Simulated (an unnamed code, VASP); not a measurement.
One calculation of ScInTeSe, two programs

```xyz
4
Lattice="4.1019 0.0000 0.0000 -2.0510 3.5524 0.0000 0.0000 0.0000 7.9969" Properties=species:S:1:pos:R:3 pbc="T T T"
Sc    2.0510    1.1841    2.9285
In    2.0510    1.1841    6.8474
Te    0.0000    2.3682    1.1313
Se    0.0000    0.0000    4.2770
```

Alike in both runs: functional PBE; k mesh 4 × 4 × 2; occupations gaussian, width 0.15 eV; no spin polarisation.

The unnamed code relaxed the structure, and its values are those at the end. VASP's run is a single point on that final structure, the one shown.

```csv
,VASP,unnamed code
version,VASP 6.6.1,unnamed code
potentials or method,"VASP PAW PBE potentials, release 64 (Sc_sv, In_d, Te, Se), cutoff 500 eV","scalar-relativistic, plane waves, PAW"
valence electrons in the cell,36,56
```

```tsv
	VASP	unnamed code	unnamed code less VASP
gap on the k mesh at the Fermi level (eV)	none	none	-
pressure (GPa)	0.1	0.0	-0.08
rms of the force components (eV/Å)	0.023	0.022	-0.0013
```

A gap of «none» marks a metal or a gap that the smearing closes. VASP's potentials hold 36 valence electrons a cell and the unnamed code's 56, so a difference there can come from the potentials and not from the codes.

The k mesh is coarse, so the values compare programs but aren't converged. Neither program's run includes spin-orbit coupling.

Run times:

- unnamed code: 60 s of wall time on 1 thread of an Intel Xeon at 2.7 GHz, started by `dft run input.yaml --threads 1 --pin off --max-ram 2560MiB --backend cpu --events-out ev --progress --plain --runs-dir out`.

Each time is that of a single run on a host shared with other jobs, which can slow it. The unnamed code's time covers its whole relaxation, of 16 steps. The unnamed code was a development build.
